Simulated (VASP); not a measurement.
# CuH2 (P4bm) in VASP: a series of runs

The runs below take CuH2 through single point, relaxation of cell and atoms, with PBE.

Program: VASP 6.6.1. These are calculated values, not measurements. Logs are shortened: lines on timing, memory, paths and dates and some standing lists are left out, and cuts for length are marked.

## (1) The cell of the first run

Symmetry: P4bm, No. 100, tetragonal system. The conventional cell has a = 4.341 Å, b = 4.341 Å, c = 3.141 Å, α = 90.00°, β = 90.00°, γ = 90.00°. Cu (site symmetry 4) has 4 H at 1.58 Å within 2.1 Å. Within 2.1 Å of H (site symmetry m) lie 2 Cu at 1.58 Å.

The cell was generated, and may not be a known phase.

## (2) Single point, PBE

Input file INCAR:

```
PREC = Accurate
ENCUT = 520
EDIFF = 1E-6
ISMEAR = 0
SIGMA = 0.1
LREAL = False
LASPH = True
NELM = 80
ALGO = Normal
ISIF = 2
LWAVE = False
LCHARG = True
GGA = PE
LELF = True
LVHAR = True
NBANDS = 22
```

Input file KPOINTS:

```
Automatic mesh
0
Gamma
  4 4 6
```

Input file POSCAR:

```
CuH2
1.0
    4.3414169500      0.0000000000      0.0000000000
    0.0000000000      4.3414169500      0.0000000000
    0.0000000000      0.0000000000      3.1412752800
Cu H
2 4
Direct
    0.0000000000      0.0000000000      0.9774031000
    0.5000000000      0.5000000000      0.9774031000
    0.3027007900      0.8027007900      0.0477362700
    0.6972992100      0.1972992100      0.0477362700
    0.1972992100      0.3027007900      0.0477362700
    0.8027007900      0.6972992100      0.0477362700
```

Potentials or basis: VASP PAW PBE potentials, release 64 (Cu, H).

Started as:

```console
$ cat potpaw_PBE.64/Cu/POTCAR potpaw_PBE.64/H/POTCAR > POTCAR
$ mpirun -np 1 vasp_std > vasp.out
```

OUTCAR:

```text
PREC = Accurate
   ENCUT = 520
   EDIFF = 1E-6
   ISMEAR = 0
   LREAL = False
   LASPH = True
   NELM = 80
   ISIF = 2
   GGA = PE

 ion  position               nearest neighbor table
   1  0.000  0.000  0.977-   3 1.58   4 1.58   5 1.58   6 1.58
   2  0.500  0.500  0.977-   3 1.58   4 1.58   5 1.58   6 1.58
   3  0.303  0.803  0.048-   1 1.58   2 1.58
   4  0.697  0.197  0.048-   1 1.58   2 1.58
   5  0.197  0.303  0.048-   1 1.58   2 1.58
   6  0.803  0.697  0.048-   1 1.58   2 1.58

  LATTYP: Found a simple tetragonal cell.
 ALAT       =     4.3414169500
 C/A-ratio  =     0.7235599152

  Lattice vectors:

 A1 = (   4.3414169500,   0.0000000000,   0.0000000000)
 A2 = (   0.0000000000,   4.3414169500,   0.0000000000)
 A3 = (   0.0000000000,   0.0000000000,   3.1412752800)

Analysis of symmetry for initial positions (statically):
=====================================================================
 Subroutine PRICEL returns:
 Original cell was already a primitive cell.

 Routine SETGRP: Setting up the symmetry group for a
 simple tetragonal supercell.

 Subroutine GETGRP returns: Found  8 space group operations
 (whereof  4 operations were pure point group operations)
 out of a pool of 16 trial point group operations.

The static configuration has the point symmetry     .
 The point group associated with its full space group is C_4v.

Analysis of symmetry for dynamics (positions and initial velocities):
=====================================================================
 Subroutine PRICEL returns:
 Original cell was already a primitive cell.

 Routine SETGRP: Setting up the symmetry group for a
 simple tetragonal supercell.

 Subroutine GETGRP returns: Found  8 space group operations
 (whereof  4 operations were pure point group operations)
 out of a pool of 16 trial point group operations.

The dynamic configuration has the point symmetry C_4v.
 The point group associated with its full space group is C_4v.

 Subroutine INISYM returns: Found  8 space group operations
 (whereof  4 operations are pure point group operations),
 and found     1 'primitive' translations

----------------------------------------------------------------------------------------

                                     Primitive cell
[... 96 lines left out ...]
   ENCUT  =  520.0 eV  38.22 Ry    6.18 a.u.   8.07  8.07  5.84*2*pi/ulx,y,z
   NELM   =     80;   NELMIN=  2; NELMDL= -5     # of ELM steps
   EDIFF  = 0.1E-05   stopping-criterion for ELM
   LREAL  =      F    real-space projection
   EDIFFG = 0.1E-04   stopping-criterion for IOM
   NSW    =      0    number of steps for IOM
   IBRION =     -1    ionic relax: 0-MD 1-quasi-New 2-CG
   NFREE  =      0    steps in history (QN), initial steepest desc. (CG)
   ISIF   =      2    stress and relaxation
   ISYM   =      2    0-nonsym 1-usesym 2-fastsym
   POTIM  = 0.5000    time-step for ionic-motion
   TEBEG  =    0.0;   TEEND  =   0.0 temperature during run
   PSTRESS=    0.0 pullay stress
   NELECT =      26.0000    total number of electrons
   NUPDOWN=      -1.0000    fix difference up-down
   EMIN   =  10.00;   EMAX   =-10.00  energy-range for DOS
   EFERMI =   0.00;   METHOD = LEGACY
   ISMEAR =     0;   SIGMA  =   0.10  broadening in eV -4-tet -1-fermi 0-gaus
   EFERMI_NEDOS =   21; number of points for ismear=-14 and -15
   IALGO  =     38    algorithm
   IMIX   =      4    mixing-type and parameters
     AMIX     =   0.40;   BMIX     =  1.00
     AMIX_MAG =   1.60;   BMIX_MAG =  1.00
  volume/ion in A,a.u.               =       9.87        66.59
  Fermi-wavevector in a.u.,A,eV,Ry     =   1.244351  2.351483 21.067394  1.548410
  Thomas-Fermi vector in A             =   2.378622
   LORBIT       =      0    0 simple, 1 ext, 2 COOP (PROOUT), +10 PAW based schemes
   GGA     = PE    functional components
   LHFCALC =     F    Hartree Fock is set to
   AEXX    =    0.0000 exact exchange contribution
   IVDW    =     0    specifies the selected vdW correction
   LEPSILON=     F    determine dielectric tensor
   LRPA    =     F    only Hartree local field effects (RPA)
 non-spin polarized calculation
 Gauss-broadening in eV      SIGMA  =   0.10
  energy-cutoff  :      520.00
  volume of cell :       59.21
 maximum number of plane-waves:      1616
   NGX = 17   NGY = 17   NGZ = 11

 number of electron      25.9999989 magnetization

 Free energy of the ion-electron system (eV)
  ---------------------------------------------------
  ext. energy  EPLUGINS =         0.00000000
  ---------------------------------------------------
  free energy    TOTEN  =       -18.37749985 eV

  energy without entropy =      -18.36872233  energy(sigma->0) =      -18.37311109

 E-fermi :   1.1666     XC(G=0):  -9.0613

 val. band max:        1.0999857970   @ k =   0.0000   0.0000   0.5000
 cond. band min:       1.1905342034   @ k =   0.5000   0.2500   0.3333
 fundamental gap:      0.0905484063
 Fermi energy:         1.1666243681

 k-point     1 :       0.0000    0.0000    0.0000
  band No.  band energies     occupation
      1      -7.4212      2.00000
      2      -4.3745      2.00000
      3      -2.2188      2.00000
      4      -2.1747      2.00000
      5      -2.1747      2.00000
      6      -1.8554      2.00000
[... 589 lines left out ...]
     21      15.1615      0.00000
     22      15.1615      0.00000

------------------------ aborting loop because EDIFF is reached ----------------------------------------

  FORCE on cell =-STRESS in cart. coord.  units (eV):
  Direction    XX          YY          ZZ          XY          YZ          ZX
  --------------------------------------------------------------------------------------
  -------------------------------------------------------------------------------------
  Total        1.2384027      1.2384027     -1.1060678      0.0000000      0.0000000      0.0000000
  in kB       33.5122427     33.5122427    -29.9311462      0.0000000      0.0000000      0.0000000
  external PRESSURE =      12.3644464 kB  Pullay stress =       0.0000000 kB

 VOLUME and BASIS-vectors are now :
 -----------------------------------------------------------------------------
  energy-cutoff  :      520.00
  volume of cell :       59.21
      direct lattice vectors                 reciprocal lattice vectors
     4.341416950  0.000000000  0.000000000     0.230339544  0.000000000  0.000000000
     0.000000000  4.341416950  0.000000000     0.000000000  0.230339544  0.000000000
     0.000000000  0.000000000  3.141275280     0.000000000  0.000000000  0.318342046

 POSITION                                       TOTAL-FORCE (eV/Angst)
 -----------------------------------------------------------------------------------
      0.00000      0.00000      3.07029         0.000000     -0.000000      0.185947
      2.17071      2.17071      3.07029         0.000000      0.000000      0.185947
      1.31415      3.48486      0.14995        -0.044213     -0.044213     -0.092973
      3.02727      0.85656      0.14995         0.044213      0.044213     -0.092973
      0.85656      1.31415      0.14995         0.044213     -0.044213     -0.092973
      3.48486      3.02727      0.14995        -0.044213      0.044213     -0.092973
 -----------------------------------------------------------------------------------
    total drift:                                0.000000     -0.000000      0.001537

  FREE ENERGIE OF THE ION-ELECTRON SYSTEM (eV)
  ---------------------------------------------------
  free  energy   TOTEN  =       -18.3774998509 eV

  energy  without entropy=      -18.3687223291  energy(sigma->0) =      -18.37311109
```

stdout:

```text
POSCAR found type information on POSCAR CuH
 POSCAR found :  2 types and       6 ions
 scaLAPACK will be used
 LDA part: xc-table for (Slater+PW92), standard interpolation
 POSCAR, INCAR and KPOINTS ok, starting setup
 FFT: planning ... GRIDC
 FFT: planning ... GRID_SOFT
 FFT: planning ... GRID
 WAVECAR not read
 entering main loop
```

Wall time 10 s (1 thread of Intel Xeon 6975P-C (Granite Rapids), shared host); peak memory 0.17 GiB.

What came out:

```
Free energy            : -18.3775 eV
Pressure               : 1.2 GPa
Largest force          : 0.186 eV/Å
Band gap on the k mesh : zero (bands 13 and 14 overlap by 3.39 eV)
```

Forces on the atoms (eV/Å):
```
Cu   0.000  0.000  0.186
Cu   0.000  0.000  0.186
H   -0.044 -0.044 -0.093
H    0.044  0.044 -0.093
H    0.044 -0.044 -0.093
H   -0.044  0.044 -0.093
```

Caveat: the k points lie up to 0.36 Å⁻¹ apart, too coarse for converged energies and pressures of a metal.

## (3) Relaxation of cell and atoms, PBE

Input file INCAR:

```
ALGO     = Normal         # electronic algorithm
EDIFF    = 1E-6           # SCF threshold, eV
EDIFFG   = -0.04          # ionic threshold
ENCUT    = 600            # plane-wave cutoff, eV
GGA      = PE             # functional
IBRION   = 2              # ionic algorithm
ISIF     = 3              # what is computed and relaxed
ISMEAR   = 0              # smearing method
LASPH    = T              # aspherical terms in the spheres
LCHARG   = F              # write CHGCAR
LREAL    = F              # projectors in reciprocal space
LWAVE    = F              # write WAVECAR
NELM     = 60             # most SCF steps
NSW      = 90             # ionic steps
PREC     = Accurate       # precision mode
SIGMA    = 0.1            # smearing width, eV
```

Input file KPOINTS:

```
k-points
0
Gamma
  4 4 6
```

POSCAR is that of step 2.

Potentials or basis: VASP PAW PBE potentials, release 64 (Cu, H).

Started as:

```console
$ cat potpaw_PBE.64/Cu/POTCAR potpaw_PBE.64/H/POTCAR > POTCAR
$ mpirun -np 1 vasp_std > vasp.out
```

It took 93 s on 1 thread of Intel Xeon 6975P-C (Granite Rapids), shared host; peak memory 0.2 GiB.

Results (log left out):

* Free energy: -18.5435 eV
* Relaxed volume: 9.51 Å³/atom
* Relaxed cell: a = 4.481 Å, b = 4.481 Å, c = 2.841 Å, α = 90.00°, β = 90.00°, γ = 90.00°
* Space group after relaxing (to 0.1 Å): P4/mbm (No. 127)
* Energy gained by relaxing: 27.3 meV/atom
* Ionic steps: 12
* Pressure after relaxing: -0.1 GPa
* Largest force after relaxing: 0.038 eV/Å
* Band gap on the k mesh: zero (bands 13 and 14 overlap by 3.61 eV)

Forces on the atoms (eV/Å):
```
Cu   0.000  0.000  0.000
Cu   0.000  0.000  0.000
H   -0.027 -0.027  0.000
H    0.027  0.027  0.000
H    0.027 -0.027  0.000
H   -0.027  0.027  0.000
```

Stress tensor (GPa, compression positive):
```
-0.01  0.00  0.00
 0.00 -0.01  0.00
 0.00  0.00 -0.19
```

The path:
| step | energy change (eV) | largest force (eV/Å) | pressure (GPa) | volume (Å³) |
| --- | --- | --- | --- | --- |
| 1 | 0.0000 | 0.1846 | 1.39 | 59.21 |
| 2 | -0.0335 | 0.2181 | 0.08 | 59.93 |
| 3 | -0.0527 | 0.2454 | -2.24 | 61.09 |
| 4 | -0.0796 | 0.1908 | -2.02 | 60.42 |
| 5 | -0.1332 | 0.1086 | -1.61 | 58.39 |
| 6 | -0.1038 | 0.0882 | -1.03 | 54.19 |
| 7 | -0.1461 | 0.0901 | -1.40 | 56.93 |
| 8 | -0.1519 | 0.0350 | 1.02 | 55.60 |
| 9 | -0.1540 | 0.0542 | 0.16 | 56.05 |
| 10 | -0.1552 | 0.0519 | 0.07 | 56.15 |
| 11 | -0.1586 | 0.0465 | 0.09 | 56.44 |
| 12 | -0.1638 | 0.0378 | -0.07 | 57.04 |

Final structure:
```cif
data_structure
_symmetry_space_group_name_H-M 'P 1'
_symmetry_Int_Tables_number 1
_cell_length_a 4.4811
_cell_length_b 4.4811
_cell_length_c 2.8408
_cell_angle_alpha 90.000
_cell_angle_beta 90.000
_cell_angle_gamma 90.000
_cell_volume 57.04
loop_
_atom_site_label
_atom_site_type_symbol
_atom_site_fract_x
_atom_site_fract_y
_atom_site_fract_z
_atom_site_occupancy
Cu1 Cu 0.00000 0.00000 0.02443 1
Cu2 Cu 0.50000 0.50000 0.02443 1
H1 H 0.28249 0.78249 0.02422 1
H2 H 0.71751 0.21751 0.02422 1
H3 H 0.21751 0.28249 0.02422 1
H4 H 0.78249 0.71751 0.02422 1
```

Levels at points of the mesh, in eV from the Fermi level:
| k point | band 9 | band 10 | band 11 | band 12 | band 13 | band 14 | band 15 | band 16 | band 17 |
| --- | --- | --- | --- | --- | --- | --- | --- | --- | --- |
| (0.00, 0.00, 0.00) | -2.51 | -2.35 | -2.35 | -2.20 | -2.20 | 1.28 | 4.25 | 6.88 | 8.33 |
| (0.50, 0.00, 0.00) | -2.28 | -2.28 | -2.27 | -2.27 | 0.57 | 0.57 | 4.58 | 4.58 | 9.95 |
| (0.50, 0.50, 0.00) | -2.38 | -2.38 | -2.19 | -2.19 | -1.97 | -1.97 | 9.95 | 9.95 | 10.48 |
| (0.00, 0.00, 0.50) | -2.47 | -2.04 | -1.91 | -1.91 | -1.04 | 0.24 | 5.31 | 5.53 | 5.92 |
| (0.50, 0.00, 0.50) | -2.73 | -2.73 | -1.14 | -1.14 | 1.64 | 1.64 | 2.31 | 2.31 | 8.42 |
| (0.50, 0.50, 0.50) | -2.53 | -2.53 | -2.29 | -2.29 | 0.21 | 0.21 | 2.83 | 2.83 | 7.03 |

Caveat: the k points lie up to 0.37 Å⁻¹ apart in the final cell, too coarse for converged energies and pressures of a metal.

The gap in the log of VASP goes by the Fermi energy; the results here count the filled bands.